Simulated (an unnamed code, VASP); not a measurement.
One calculation of Ir, two programs

```
Ir
1.0
     0.00000    1.90609    1.90609
     1.90609    0.00000    1.90609
     1.90609    1.90609    0.00000
Ir
1
Direct
  0.00000 0.00000 0.00000
```

Alike in both runs: task single point; functional LDA; k mesh 14 × 14 × 14; occupations gaussian, width 1 eV; no spin polarisation.

|  | VASP | unnamed code |
| --- | --- | --- |
| version | VASP 6.6.1 | unnamed code |
| potentials or method | VASP PAW LDA potentials, release 64 (Ir), cutoff 520 eV | plane waves (420 eV) with PAW, scalar-relativistic |
| valence electrons in the cell | 9 | 17 |

VASP gave:

- pressure (GPa): 7.1

Task: What did the unnamed code give for the same quantities?

Result: Pressure (GPa): 4.5.

LDA's correlation is that of Perdew and Zunger in VASP and of Perdew and Wang (1992) in the unnamed code. VASP's potentials hold 9 valence electrons a cell and the unnamed code's 17, so a difference there can come from the potentials and not from the codes.

Spin-orbit coupling is off throughout.

Run times:

|  | VASP | unnamed code |
| --- | --- | --- |
| wall time | not given | 0.63 s |
| run on | 1 core | 2 threads |
| processor | Intel Xeon 6975P-C | Arm Neoverse V2 |
| launch command | `mpirun -np 1 vasp_std > vasp.out` | `dft run input.yaml --threads 2 --pin off --max-ram 5120MiB --backend cpu --events-out ev --progress --plain --runs-dir out` |

Each time is that of a single run on a host shared with other jobs, which can slow it. A run may also have computed things that aren't shown. The unnamed code was a development build.
